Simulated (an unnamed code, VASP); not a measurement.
# One calculation of SiC, two programs

File POSCAR:

```
SiC
1.0
    0.0000000000      2.1037000000      2.1037000000
    2.1037000000      0.0000000000      2.1037000000
    2.1037000000      2.1037000000      0.0000000000
Si C
1 1
Direct
    0.0000000000      0.0000000000      0.0000000000
    0.2720000000      0.2500000000      0.2360000000
```

Contents of INCAR.step1:

```
SYSTEM = SiC
ALGO = Normal
EDIFF = 1E-5
ENCUT = 520
GGA = PE
GGA_COMPAT = .False.
ISIF = 2
ISMEAR = 0
LASPH = .True.
LCHARG = .False.
LREAL = .False.
LWAVE = .True.
NBANDS = 11
NELM = 120
PREC = Accurate
SIGMA = 0.01
```

File INCAR.step2:

```
SYSTEM = SiC
AEXX = 0.25
ALGO = Normal
EDIFF = 1E-6
ENCUT = 520
GGA = PE
GGA_COMPAT = .False.
ISIF = 2
ISMEAR = 0
ISTART = 1
LASPH = .True.
LCHARG = .False.
LHFCALC = .True.
LREAL = .False.
LWAVE = .False.
NBANDS = 11
NELM = 120
PREC = Accurate
PRECFOCK = Normal
SIGMA = 0.01
```

Contents of KPOINTS:

```
k-points
0
Gamma
  2 2 2
  0 0 0
```

Input for the unnamed code:

```yaml
crystal:
  lattice:
    - [0.0, 2.1037, 2.1037]
    - [2.1037, 0.0, 2.1037]
    - [2.1037, 2.1037, 0.0]
  atoms:
    - { symbol: Si, position: [0, 0, 0] }
    - { symbol: C, position: [0.272, 0.25, 0.236] }
basis:
  precision: f64
  xc_grid: 2
kpoints:
  mp_grid: { grid: [2, 2, 2], shift: [0, 0, 0] }
hamiltonian:
  xc: pbe0
  dispersion: none
  pseudopotentials: { kind: all_electron, nuclear_model: gaussian }
magnetization:
  spin_polarized: false
scf:
  lower_state_search: "off"
  max_iter: 200
  occupations: { method: fixed }
  convergence: { dr2_threshold: "1e-10 eV" }
output:
  forces: true
  stress: true
```

Alike in both runs: task single point; functional PBE0; k mesh 2 × 2 × 2; no spin polarisation.

```csv
,VASP,unnamed code
version,VASP 6.6.1,unnamed-code-dev
potentials or method,"VASP PAW PBE potentials, release 64 (Si, C), cutoff 520 eV",all-electron datasets in plane waves (scalar-relativistic
occupations,"gaussian, width 0.01 eV",fixed
```

|  | VASP | unnamed code | unnamed code less VASP |
| --- | --- | --- | --- |
| gap on the k mesh at the Fermi level (eV) | 2.81 | 2.61 | -0.204 |
| rms of the force components (eV/Å) | 0.916 | 0.917 | +0.0008 |

Atom by atom the forces differ by 0.001 eV/Å (rms over components). The unnamed code ran all-electron here, and VASP with PAW potentials.

The k mesh is coarse, so the values compare programs but aren't converged.
